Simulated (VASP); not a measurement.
# GaSe4 (P4/mmm) in VASP: a series of runs

Runs on GaSe4. Level: PBE. Tasks: single point, relaxation of cell and atoms.

All numbers are computed with VASP 6.6.1; they aren't measurements. Logs are shortened: lines on timing, memory, paths and dates and some standing lists are left out, and cuts for length are marked.

## Step 1: The cell of the first run

It takes space group P4/mmm (No. 123, tetragonal). The conventional cell has a = 4.885 Å, b = 4.885 Å, c = 5.858 Å, α = 90.00°, β = 90.00°, γ = 90.00°. Ga (site symmetry 4/mmm) has 8 Se at 3.04 Å within 4.0 Å. Se (site symmetry 2mm) has 1 Se at 2.24 Å and 2 Ga at 3.04 Å within 3.1 Å.

The cell was generated, and may not be a known phase.

## Step 2: Single point, PBE

INCAR

```
ALGO = Normal
EDIFF = 1E-6
ENCUT = 500
GGA = PE
GGA_COMPAT = F
ISIF = 2
ISMEAR = 0
LASPH = T
LCHARG = F
LREAL = F
LWAVE = F
NBANDS = 26
NELM = 120
PREC = Accurate
SIGMA = 0.2
```

KPOINTS

```
k-points
0
Gamma
  4 4 2
```

POSCAR

```
GaSe4
1.0
    4.8850125112      0.0000000000      0.0000000000
    0.0000000000      4.8850125112      0.0000000000
    0.0000000000      0.0000000000      5.8579796421
Ga Se
1 4
Direct
    0.0000000000      0.0000000000      0.0000000000
    0.0000000000      0.5000000000      0.6909448143
    0.5000000000      0.0000000000      0.3090551857
    0.0000000000      0.5000000000      0.3090551857
    0.5000000000      0.0000000000      0.6909448143
```

Potentials or basis: VASP PAW PBE potentials, release 64 (Ga_d, Se).

Command:

```
> cat potpaw_PBE.64/Ga_d/POTCAR potpaw_PBE.64/Se/POTCAR > POTCAR
> mpirun -np 1 vasp_std > vasp.out
```

OUTCAR:

```text
EDIFF = 1E-6
   ENCUT = 500
   GGA = PE
   ISIF = 2
   ISMEAR = 0
   LASPH = T
   LREAL = F
   NELM = 120
   PREC = Accurate

 ion  position               nearest neighbor table
   1  0.000  0.000  0.000-
   2  0.000  0.500  0.691-   4 2.24
   3  0.500  0.000  0.309-   5 2.24
   4  0.000  0.500  0.309-   2 2.24
   5  0.500  0.000  0.691-   3 2.24

  LATTYP: Found a simple tetragonal cell.
 ALAT       =     4.8850125112
 C/A-ratio  =     1.1991739281

  Lattice vectors:

 A1 = (   4.8850125112,   0.0000000000,   0.0000000000)
 A2 = (   0.0000000000,   4.8850125112,   0.0000000000)
 A3 = (   0.0000000000,   0.0000000000,   5.8579796421)

Analysis of symmetry for initial positions (statically):
=====================================================================
 Subroutine PRICEL returns:
 Original cell was already a primitive cell.

 Routine SETGRP: Setting up the symmetry group for a
 simple tetragonal supercell.

 Subroutine GETGRP returns: Found 16 space group operations
 (whereof 16 operations were pure point group operations)
 out of a pool of 16 trial point group operations.

The static configuration has the point symmetry D_4h.

Analysis of symmetry for dynamics (positions and initial velocities):
=====================================================================
 Subroutine PRICEL returns:
 Original cell was already a primitive cell.

 Routine SETGRP: Setting up the symmetry group for a
 simple tetragonal supercell.

 Subroutine GETGRP returns: Found 16 space group operations
 (whereof 16 operations were pure point group operations)
 out of a pool of 16 trial point group operations.

The dynamic configuration has the point symmetry D_4h.

 Subroutine INISYM returns: Found 16 space group operations
 (whereof 16 operations are pure point group operations),
 and found     1 'primitive' translations

----------------------------------------------------------------------------------------

                                     Primitive cell

  volume of cell :     139.7910

  direct lattice vectors                    reciprocal lattice vectors
     4.885012511  0.000000000  0.000000000     0.204707766  0.000000000  0.000000000
     0.000000000  4.885012511  0.000000000     0.000000000  0.204707766  0.000000000
     0.000000000  0.000000000  5.857979642     0.000000000  0.000000000  0.170707319
[... 76 lines left out ...]
   NELM   =    120;   NELMIN=  2; NELMDL= -5     # of ELM steps
   EDIFF  = 0.1E-05   stopping-criterion for ELM
   LREAL  =      F    real-space projection
   EDIFFG = 0.1E-04   stopping-criterion for IOM
   NSW    =      0    number of steps for IOM
   IBRION =     -1    ionic relax: 0-MD 1-quasi-New 2-CG
   NFREE  =      0    steps in history (QN), initial steepest desc. (CG)
   ISIF   =      2    stress and relaxation
   ISYM   =      2    0-nonsym 1-usesym 2-fastsym
   POTIM  = 0.5000    time-step for ionic-motion
   TEBEG  =    0.0;   TEEND  =   0.0 temperature during run
   PSTRESS=    0.0 pullay stress
   NELECT =      37.0000    total number of electrons
   NUPDOWN=      -1.0000    fix difference up-down
   EMIN   =  10.00;   EMAX   =-10.00  energy-range for DOS
   EFERMI =   0.00;   METHOD = LEGACY
   ISMEAR =     0;   SIGMA  =   0.20  broadening in eV -4-tet -1-fermi 0-gaus
   EFERMI_NEDOS =   21; number of points for ismear=-14 and -15
   IALGO  =     38    algorithm
   IMIX   =      4    mixing-type and parameters
     AMIX     =   0.40;   BMIX     =  1.00
     AMIX_MAG =   1.60;   BMIX_MAG =  1.00
  volume/ion in A,a.u.               =      27.96       188.67
  Fermi-wavevector in a.u.,A,eV,Ry     =   1.051112  1.986314 15.032213  1.104836
  Thomas-Fermi vector in A             =   2.186142
   LORBIT       =      0    0 simple, 1 ext, 2 COOP (PROOUT), +10 PAW based schemes
   GGA     = PE    functional components
   LHFCALC =     F    Hartree Fock is set to
   AEXX    =    0.0000 exact exchange contribution
   IVDW    =     0    specifies the selected vdW correction
   LEPSILON=     F    determine dielectric tensor
   LRPA    =     F    only Hartree local field effects (RPA)
 non-spin polarized calculation
 Gauss-broadening in eV      SIGMA  =   0.20
  energy-cutoff  :      500.00
  volume of cell :      139.79
 maximum number of plane-waves:      3592
 NGX is ok and might be reduce to    36

 number of electron      37.0000011 magnetization

 Free energy of the ion-electron system (eV)
  ---------------------------------------------------
  ext. energy  EPLUGINS =         0.00000000
  ---------------------------------------------------
  free energy    TOTEN  =       -16.52775449 eV

  energy without entropy =      -16.48194319  energy(sigma->0) =      -16.50484884

 E-fermi :   2.4211     XC(G=0):  -8.7757

 val. band max:        2.2090109550   @ k =   0.2500   0.2500   0.0000
 cond. band min:       2.4804918929   @ k =   0.2500   0.0000   0.5000
 fundamental gap:      0.2714809379
 Fermi energy:         2.4211387673

 k-point     1 :       0.0000    0.0000    0.0000
  band No.  band energies     occupation
      1     -12.7761      2.00000
      2     -12.1712      2.00000
      3     -12.0833      2.00000
      4     -12.0833      2.00000
      5     -12.0755      2.00000
      6     -12.0719      2.00000
[... 337 lines left out ...]
     25       8.2946      0.00000
     26       9.3085      0.00000

------------------------ aborting loop because EDIFF is reached ----------------------------------------

  FORCE on cell =-STRESS in cart. coord.  units (eV):
  Direction    XX          YY          ZZ          XY          YZ          ZX
  --------------------------------------------------------------------------------------
  -------------------------------------------------------------------------------------
  Total        0.1233495      0.1233495      0.2711320      0.0000000     -0.0000000      0.0000000
  in kB        1.4137376      1.4137376      3.1075074      0.0000000     -0.0000000      0.0000000
  external PRESSURE =       1.9783276 kB  Pullay stress =       0.0000000 kB

 VOLUME and BASIS-vectors are now :
 -----------------------------------------------------------------------------
  energy-cutoff  :      500.00
  volume of cell :      139.79
      direct lattice vectors                 reciprocal lattice vectors
     4.885012511  0.000000000  0.000000000     0.204707766  0.000000000  0.000000000
     0.000000000  4.885012511  0.000000000     0.000000000  0.204707766  0.000000000
     0.000000000  0.000000000  5.857979642     0.000000000  0.000000000  0.170707319

 POSITION                                       TOTAL-FORCE (eV/Angst)
 -----------------------------------------------------------------------------------
      0.00000      0.00000      0.00000        -0.000000     -0.000000     -0.000000
      0.00000      2.44251      4.04754         0.000000     -0.000000      0.041574
      2.44251      0.00000      1.81044        -0.000000      0.000000     -0.041574
      0.00000      2.44251      1.81044        -0.000000      0.000000     -0.041574
      2.44251      0.00000      4.04754        -0.000000      0.000000      0.041574
 -----------------------------------------------------------------------------------
    total drift:                                0.000000     -0.000000      0.000000

  FREE ENERGIE OF THE ION-ELECTRON SYSTEM (eV)
  ---------------------------------------------------
  free  energy   TOTEN  =       -16.5277544933 eV

  energy  without entropy=      -16.4819431864  energy(sigma->0) =      -16.50484884
```

OSZICAR:

```text
N       E                     dE             d eps       ncg     rms          rms(c)
DAV:   1     0.275022975820E+03    0.27502E+03   -0.15578E+04   650   0.146E+03
DAV:   2     0.203245260323E+02   -0.25470E+03   -0.24334E+03   696   0.348E+02
DAV:   3    -0.152245521982E+02   -0.35549E+02   -0.34648E+02   840   0.112E+02
DAV:   4    -0.165925197521E+02   -0.13680E+01   -0.13575E+01   704   0.228E+01
DAV:   5    -0.166210181783E+02   -0.28498E-01   -0.28447E-01   868   0.326E+00    0.701E+00
DAV:   6    -0.165399625007E+02    0.81056E-01   -0.10988E-01   792   0.333E+00    0.414E+00
DAV:   7    -0.165275551176E+02    0.12407E-01   -0.72438E-02   774   0.217E+00    0.487E-01
DAV:   8    -0.165273427873E+02    0.21233E-03   -0.13811E-02   752   0.149E+00    0.891E-02
DAV:   9    -0.165276225304E+02   -0.27974E-03   -0.18236E-03   798   0.423E-01    0.946E-02
DAV:  10    -0.165276841034E+02   -0.61573E-04   -0.23313E-04   758   0.806E-02    0.236E-02
DAV:  11    -0.165277538441E+02   -0.69741E-04   -0.92132E-05   704   0.777E-02    0.798E-03
DAV:  12    -0.165277544933E+02   -0.64923E-06   -0.81710E-06   802   0.241E-02
   1 F= -.16527754E+02 E0= -.16504849E+02  d E =-.458113E-01
```

Wall time 32 s (1 thread of Intel Xeon 8481C, shared host); peak memory 0.24 GiB.

What came out:

- Free energy: -16.5278 eV
- Pressure: 0.2 GPa
- Largest force: 0.042 eV/Å
- Band gap on the k mesh: zero (an odd number of electrons rules out a gap without spin polarisation)

Forces in eV/Å, atoms in the order of the input:
```
Ga   0.000  0.000  0.000
Se   0.000  0.000  0.042
Se   0.000  0.000 -0.042
Se   0.000  0.000 -0.042
Se   0.000  0.000  0.042
```

Levels at points of the mesh, in eV from the Fermi level:
| k point | band 16 | band 17 | band 18 | band 19 | band 20 | band 21 |
| --- | --- | --- | --- | --- | --- | --- |
| (0.00, 0.00, 0.00) | -1.53 | -1.47 | -1.47 | 1.15 | 1.15 | 2.44 |
| (0.50, 0.00, 0.00) | -1.47 | -1.00 | -0.66 | -0.34 | -0.23 | 3.13 |
| (0.50, 0.50, 0.00) | -1.93 | -1.03 | -0.77 | 1.41 | 1.74 | 4.15 |
| (0.00, 0.00, 0.50) | -2.58 | -1.23 | -1.23 | 0.67 | 0.67 | 1.67 |
| (0.50, 0.00, 0.50) | -2.75 | -1.88 | -1.01 | -0.67 | 0.17 | 0.28 |
| (0.50, 0.50, 0.50) | -0.90 | -0.67 | 0.19 | 0.19 | 0.87 | 1.10 |

Caveat: the k points lie up to 0.54 Å⁻¹ apart, too coarse for converged energies and pressures of a metal; an odd number of electrons without spin polarisation forces a metal; a magnetic or distorted state may lie lower.

## Step 3: Relaxation of cell and atoms, PBE

This run uses another cell than the first one, of 28.86 Å³/atom.

INCAR

```
PREC = Accurate
ENCUT = 500
EDIFF = 1E-7
ISMEAR = 0
SIGMA = 0.2
LREAL = False
LASPH = True
NELM = 120
ALGO = Normal
ISIF = 3
LWAVE = False
LCHARG = False
GGA = PE
IBRION = 2
NSW = 36
EDIFFG = -0.08
GGA_COMPAT = False
NELMIN = 4
```

KPOINTS

```
regular mesh
0
Gamma
  3 3 3
```

POSCAR

```
GaSe4
1.0
    4.8961165300      0.0000000000      0.0000000000
    0.0000000000      4.8961165300      0.0000000000
    0.0000000000      0.0000000000      6.0185715900
Ga Se
1 4
Direct
    0.5000000000      0.5000000000      0.0000000000
    0.0000000000      0.5000000000      0.5000000000
    0.5000000000      0.0000000000      0.5000000000
    0.0000000000      0.0000000000      0.7984672700
    0.0000000000      0.0000000000      0.2015327300
```

Potentials or basis: VASP PAW PBE potentials, release 64 (Ga_d, Se).

Command:

```
> cat potpaw_PBE.64/Ga_d/POTCAR potpaw_PBE.64/Se/POTCAR > POTCAR
> mpirun -np 1 vasp_std > vasp.out
```

Run time: 2.8 min. Hardware: 1 thread of Intel Xeon 8481C, shared host; peak memory 0.25 GiB.

The run converged. Its results:

- Free energy: -15.1899 eV
- Relaxed volume: 24.65 Å³/atom
- Relaxed cell: a = 4.502 Å, b = 4.502 Å, c = 6.080 Å, α = 90.00°, β = 90.00°, γ = 90.00°
- Space group after relaxing (to 0.1 Å): P4/mmm (No. 123)
- Energy gained by relaxing: 64.6 meV/atom
- Ionic steps: 10
- Pressure after relaxing: -0.1 GPa
- Largest force after relaxing: 0.076 eV/Å
- Band gap on the k mesh: zero (an odd number of electrons rules out a gap without spin polarisation)

Forces in eV/Å, atoms in the order of the input:
```
Ga   0.000  0.000  0.000
Se   0.000  0.000  0.000
Se   0.000  0.000  0.000
Se   0.000  0.000  0.076
Se   0.000  0.000 -0.076
```

Stress tensor (GPa, compression positive):
```
-0.10  0.00  0.00
 0.00 -0.10  0.00
 0.00  0.00  0.05
```

Step by step:
| step | energy change (eV) | largest force (eV/Å) | pressure (GPa) | volume (Å³) |
| --- | --- | --- | --- | --- |
| 1 | 0.0000 | 0.3688 | -3.90 | 144.28 |
| 2 | -0.2190 | 0.3445 | -0.52 | 130.11 |
| 3 | -0.2212 | 0.4392 | -0.08 | 128.80 |
| 4 | -0.2805 | 0.0938 | 0.10 | 125.87 |
| 5 | -0.3149 | 0.0138 | 0.50 | 122.15 |
| 6 | -0.3158 | 0.0499 | 0.73 | 121.05 |
| 7 | -0.3160 | 0.0394 | 0.67 | 121.34 |
| 8 | -0.3214 | 0.1084 | -0.25 | 123.69 |
| 9 | -0.3216 | 0.0966 | -0.11 | 123.30 |
| 10 | -0.3231 | 0.0759 | -0.05 | 123.23 |

Final structure:
```cif
data_structure
_symmetry_space_group_name_H-M 'P 1'
_symmetry_Int_Tables_number 1
_cell_length_a 4.5019
_cell_length_b 4.5019
_cell_length_c 6.0802
_cell_angle_alpha 90.000
_cell_angle_beta 90.000
_cell_angle_gamma 90.000
_cell_volume 123.23
loop_
_atom_site_label
_atom_site_type_symbol
_atom_site_fract_x
_atom_site_fract_y
_atom_site_fract_z
_atom_site_occupancy
Ga1 Ga 0.50000 0.50000 0.00000 1
Se1 Se 0.00000 0.50000 0.50000 1
Se2 Se 0.50000 0.00000 0.50000 1
Se3 Se 0.00000 0.00000 0.79535 1
Se4 Se 0.00000 0.00000 0.20465 1
```

Levels at points of the mesh, in eV from the Fermi level:
| k point | band 15 | band 16 | band 17 | band 18 | band 19 | band 20 | band 21 | band 22 |
| --- | --- | --- | --- | --- | --- | --- | --- | --- |
| (0.00, 0.00, 0.00) | -1.67 | -1.67 | -1.49 | -1.34 | -1.34 | 0.41 | 0.41 | 1.47 |

Caveat: the k points lie up to 0.47 Å⁻¹ apart in the final cell, too coarse for converged energies and pressures of a metal; an odd number of electrons without spin polarisation forces a metal; a magnetic or distorted state may lie lower; the relaxation stopped at a loose force limit of 0.08 eV/Å, so its end isn't a converged minimum.

The gap in the log of VASP goes by the Fermi energy; the results here count the filled bands.